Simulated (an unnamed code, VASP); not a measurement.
**Sb3Se in VASP and in the unnamed code**

```
Se Sb
1.0
     4.71883    0.00000    0.00000
     0.00000    4.71883    0.00000
     0.00000    0.00000    4.71883
Se Sb
1 3
Direct
  0.00000 0.00000 0.00000
  0.00000 0.50000 0.50000
  0.50000 0.00000 0.50000
  0.50000 0.50000 0.00000
```

Alike in both runs: task single point; functional r2SCAN; k mesh 7 × 7 × 7; no spin polarisation.

|  | VASP | unnamed code |
| --- | --- | --- |
| version | VASP 6.6.1 | unnamed code |
| potentials or method | VASP PAW PBE potentials, release 64 (Se, Sb) | PAW plane waves |
| plane-wave cutoff (eV) | 550 | 500 |
| occupations | fermi-dirac, width 0.1 eV | fermi-dirac |
| valence electrons in the cell | 21 | 61 |

```tsv
	VASP	unnamed code	unnamed code less VASP
pressure (GPa)	-1.7	-1.6	+0.14
```

VASP's potentials were made for PBE, not for r2SCAN. VASP's potentials hold 21 valence electrons a cell and the unnamed code's 61, so a difference there can come from the potentials and not from the codes.

Neither program's run includes spin-orbit coupling.
